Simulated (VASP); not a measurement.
# ScSn7O16 (a cell with a defect) in VASP: a series of runs

ScSn7O16 (a cell with a defect) is run at these levels: PBE; tasks: single point.

Everything below comes from runs of VASP 6.6.1. Logs are shortened: lines on timing, memory, paths and dates and some standing lists are left out, and cuts for length are marked.

## (1) The cell of the first run

The cell holds a defect, 24 atoms: a = 6.827 Å, b = 6.827 Å, c = 6.476 Å, α = 90.00°, β = 90.00°, γ = 90.00°.

## (2) Single point, PBE

INCAR

```
PREC     = Accurate       # precision mode
ENCUT    = 520            # plane-wave cutoff, eV
EDIFF    = 1E-6           # SCF threshold, eV
ISMEAR   = 0              # smearing method
SIGMA    = 0.01           # smearing width, eV
LREAL    = F              # projectors in reciprocal space
LASPH    = T              # aspherical terms in the spheres
NELM     = 120            # most SCF steps
ALGO     = Normal         # electronic algorithm
ISIF     = 2              # what is computed and relaxed
LWAVE    = F              # write WAVECAR
LCHARG   = F              # write CHGCAR
GGA      = PE             # functional
NBANDS   = 120            # bands
NELECT   = 204.0        
GGA_COMPAT= F
```

KPOINTS

```
Automatic mesh
0
Gamma
  1 1 1
  0.25 0.25 0.25
```

POSCAR

```
ScSn7O16
1.0
    4.8274600300      4.8274600300      0.0000000000
   -4.8274600300      4.8274600300      0.0000000000
    0.0000000000      0.0000000000      6.4759066800
Sn O Sc
7 16 1
Direct
    0.0008088120      0.4986534439      0.2531368060
    0.5004828249     -0.0006633945      0.2499293570
    0.0005969359     -0.0008491619      0.0009393282
    0.5006363843      0.4992032837      0.0008967239
    0.0004623319      0.4996606785      0.7487114750
    0.5007397362     -0.0009243625      0.7519325270
    0.0006371810     -0.0008523856      0.5009464440
   -0.0074685267      0.8054133046      0.2514056575
    0.4931256674      0.3032520958      0.2481743599
    0.0089237168      0.1921427325      0.2509176834
    0.5065481704      0.6957201553      0.2464529063
    0.3049951339     -0.0093096682      0.0010757630
    0.8080232560      0.4913533663      0.0012963315
    0.1932323528      0.5070234765      0.0005340145
    0.6962130214      0.0077140099      0.0008036354
   -0.0076578592      0.8061564993      0.7510077910
    0.4946990164      0.3026583348      0.7553614358
    0.0087197839      0.1928661482      0.7505291932
    0.5081222900      0.6951655358      0.7536485917
    0.3069093434     -0.0083582295      0.5012016770
    0.8071108961      0.4917854839      0.5012041470
    0.1941428900      0.5065951349      0.5006304592
    0.6943568031      0.0066169475      0.5006647378
    0.5006209335      0.4992432982      0.5009038731
```

Potentials or basis: VASP PAW PBE potentials, release 64 (Sn_d, O, Sc_sv).

Command:

```sh
$ cat potpaw_PBE.64/Sn_d/POTCAR potpaw_PBE.64/O/POTCAR potpaw_PBE.64/Sc_sv/POTCAR > POTCAR
$ mpirun -np 1 vasp_std > vasp.out
```

OUTCAR:

```text
PREC = Accurate
   ENCUT = 520
   EDIFF = 1E-6
   ISMEAR = 0
   LREAL = F
   LASPH = T
   NELM = 120
   ISIF = 2
   GGA = PE
   NELECT = 204.0

 ion  position               nearest neighbor table
   1  0.001  0.499  0.253-  22 2.08  21 2.08  10 2.09   8 2.10  13 2.10  14 2.10   5 3.21   5 3.27

   2  0.500  0.999  0.250-  11 2.07   9 2.08  12 2.09  23 2.10  15 2.10  20 2.10   6 3.22   6 3.25

   3  0.001  0.999  0.001-  15 2.08  12 2.08  16 2.09  10 2.09  18 2.09   8 2.09   7 3.24   7 3.24
[... 12 lines left out ...]
  11  0.507  0.696  0.246-   2 2.07   4 2.08  24 2.13
  12  0.305  0.991  0.001-   3 2.08   2 2.09   6 2.10
  13  0.808  0.491  0.001-   1 2.10   5 2.10   4 2.10
[... 8 lines left out ...]
  22  0.194  0.507  0.501-   1 2.08   5 2.08  24 2.09
  23  0.694  0.007  0.501-   7 2.09   2 2.10   6 2.10
  24  0.501  0.499  0.501-  22 2.09  21 2.09  19 2.11   9 2.11  11 2.13  17 2.13   4 3.24   4 3.24

  LATTYP: Found a simple tetragonal cell.
 ALAT       =     6.8270594462
 C/A-ratio  =     0.9485645659

  Lattice vectors:

 A1 = (   4.8274600300,   4.8274600300,   0.0000000000)
 A2 = (  -4.8274600300,   4.8274600300,   0.0000000000)
 A3 = (   0.0000000000,   0.0000000000,   6.4759066800)

Analysis of symmetry for initial positions (statically):
=====================================================================
 Subroutine PRICEL returns:
 Original cell was already a primitive cell.

 Routine SETGRP: Setting up the symmetry group for a
 simple tetragonal supercell.

 Subroutine GETGRP returns: Found  1 space group operations
 (whereof  1 operations were pure point group operations)
 out of a pool of 16 trial point group operations.

The static configuration has the point symmetry C_1 .

Analysis of symmetry for dynamics (positions and initial velocities):
=====================================================================
 Subroutine PRICEL returns:
 Original cell was already a primitive cell.

 Routine SETGRP: Setting up the symmetry group for a
 simple tetragonal supercell.

 Subroutine GETGRP returns: Found  1 space group operations
 (whereof  1 operations were pure point group operations)
 out of a pool of 16 trial point group operations.

The dynamic configuration has the point symmetry C_1 .

 Subroutine INISYM returns: Found  1 space group operations
 (whereof  1 operations are pure point group operations),
 and found     1 'primitive' translations

[... 123 lines left out ...]
   ISIF   =      2    stress and relaxation
   ISYM   =      2    0-nonsym 1-usesym 2-fastsym
   POTIM  = 0.5000    time-step for ionic-motion
   TEBEG  =    0.0;   TEEND  =   0.0 temperature during run
   PSTRESS=    0.0 pullay stress
   NELECT =     204.0000    total number of electrons
   NUPDOWN=      -1.0000    fix difference up-down
   EMIN   =  10.00;   EMAX   =-10.00  energy-range for DOS
   EFERMI =   0.00;   METHOD = LEGACY
   ISMEAR =     0;   SIGMA  =   0.01  broadening in eV -4-tet -1-fermi 0-gaus
   EFERMI_NEDOS =   21; number of points for ismear=-14 and -15
   IALGO  =     38    algorithm
   IMIX   =      4    mixing-type and parameters
     AMIX     =   0.40;   BMIX     =  1.00
     AMIX_MAG =   1.60;   BMIX_MAG =  1.00
  volume/ion in A,a.u.               =      12.58        84.87
  Fermi-wavevector in a.u.,A,eV,Ry     =   1.436687  2.714945 28.083381  2.064070
  Thomas-Fermi vector in A             =   2.555848
   LORBIT       =      0    0 simple, 1 ext, 2 COOP (PROOUT), +10 PAW based schemes
   GGA     = PE    functional components
   LHFCALC =     F    Hartree Fock is set to
   AEXX    =    0.0000 exact exchange contribution
   IVDW    =     0    specifies the selected vdW correction
   LEPSILON=     F    determine dielectric tensor
   LRPA    =     F    only Hartree local field effects (RPA)
 non-spin polarized calculation
 Gauss-broadening in eV      SIGMA  =   0.01
  energy-cutoff  :      520.00
  volume of cell :      301.83
 maximum number of plane-waves:      8114
 NGX is ok and might be reduce to    50

 number of electron     204.0000067 magnetization

 Free energy of the ion-electron system (eV)
  ---------------------------------------------------
  ext. energy  EPLUGINS =         0.00000000
  ---------------------------------------------------
  free energy    TOTEN  =      -159.08635981 eV

  energy without entropy =     -159.08635981  energy(sigma->0) =     -159.08635981

 E-fermi :   4.3718     XC(G=0): -10.8523

 val. band max:        4.2744908881   @ k =   0.2500  -0.2500   0.2500
 cond. band min:       4.5622030723   @ k =   0.2500  -0.2500   0.2500
 fundamental gap:      0.2877121842
 Fermi energy:         4.3718397163

 k-point     1 :       0.2500    0.2500    0.2500
  band No.  band energies     occupation
      1     -42.3616      2.00000
      2     -21.1363      2.00000
      3     -21.0642      2.00000
      4     -21.0457      2.00000
      5     -15.8463      2.00000
      6     -15.8240      2.00000
[... 457 lines left out ...]
    113      11.1150      0.00000
    114      12.0599      0.00000
 [bands above 114 left out]

------------------------ aborting loop because EDIFF is reached ----------------------------------------

  FORCE on cell =-STRESS in cart. coord.  units (eV):
  Direction    XX          YY          ZZ          XY          YZ          ZX
  --------------------------------------------------------------------------------------
  -------------------------------------------------------------------------------------
  Total       -7.7860648     -7.9531716     -7.5360800      1.8075688      0.2362748     -0.0544609
  in kB      -41.3295469    -42.2165737    -40.0025920      9.5948343      1.2541806     -0.2890865
  external PRESSURE =     -41.1829042 kB  Pullay stress =       0.0000000 kB

 VOLUME and BASIS-vectors are now :
 -----------------------------------------------------------------------------
  energy-cutoff  :      520.00
  volume of cell :      301.83
      direct lattice vectors                 reciprocal lattice vectors
     4.827460030  4.827460030  0.000000000     0.103574136  0.103574136  0.000000000
    -4.827460030  4.827460030  0.000000000    -0.103574136  0.103574136  0.000000000
     0.000000000  0.000000000  6.475906680     0.000000000  0.000000000  0.154418532

 POSITION                                       TOTAL-FORCE (eV/Angst)
 -----------------------------------------------------------------------------------
     -2.40333      2.41113      1.63929        -0.022490      0.011063     -0.014352
     -2.40820      7.24032      1.61852        -0.012541      0.016216      0.011055
     -4.82048      4.82624      0.00608         0.000960      0.000143      0.003308
      0.00692      4.82669      0.00581         0.000045     -0.001068      0.000772
     -2.40986      2.41432      4.84859         0.022379     -0.013271      0.013079
     -2.40570      7.24030      4.86944         0.013684     -0.016002     -0.010571
[... 16 lines left out ...]
      3.32004      3.38392      3.24226         0.049044     -0.033657      0.007250
      0.00665      4.82680      3.24381         0.001598     -0.000939      0.000249
 -----------------------------------------------------------------------------------
    total drift:                               -0.004595      0.000312      0.000535

  FREE ENERGIE OF THE ION-ELECTRON SYSTEM (eV)
  ---------------------------------------------------
  free  energy   TOTEN  =      -159.0863598073 eV

  energy  without entropy=     -159.0863598073  energy(sigma->0) =     -159.08635981
```

Wall time 4.4 min (1 thread of Intel Xeon (Emerald Rapids), shared host); peak memory 0.41 GiB.

Results:

| Item | Value |
| --- | --- |
| Free energy | -159.0864 eV |
| Largest force | 0.096 eV/Å |

Forces on the atoms (eV/Å):
```
Sn  -0.022  0.011 -0.014
Sn  -0.013  0.016  0.011
Sn   0.001  0.000  0.003
Sn   0.000 -0.001  0.001
Sn   0.022 -0.013  0.013
Sn   0.014 -0.016 -0.011
Sn  -0.001 -0.001  0.001
O    0.054  0.043 -0.021
O    0.075  0.012 -0.058
O   -0.086 -0.017  0.014
O   -0.016 -0.017  0.050
O   -0.076  0.047 -0.024
O   -0.080  0.037 -0.009
O    0.082 -0.037  0.011
O    0.078 -0.046  0.023
O    0.085  0.018 -0.017
O    0.015  0.019 -0.052
O   -0.058 -0.040  0.016
O   -0.074 -0.012  0.060
O   -0.052  0.034 -0.007
O   -0.058  0.022 -0.032
O    0.060 -0.023  0.034
O    0.049 -0.034  0.007
Sc   0.002 -0.001  0.000
```

Caveat: the cell carries a net charge on a neutralising background, which shifts energy and pressure; the cell is charged against a uniform background, so pressure and absolute levels hang on convention; spin-orbit coupling is left out, which moves the levels of the heavy elements.

(Continued in part 2 of 2.)
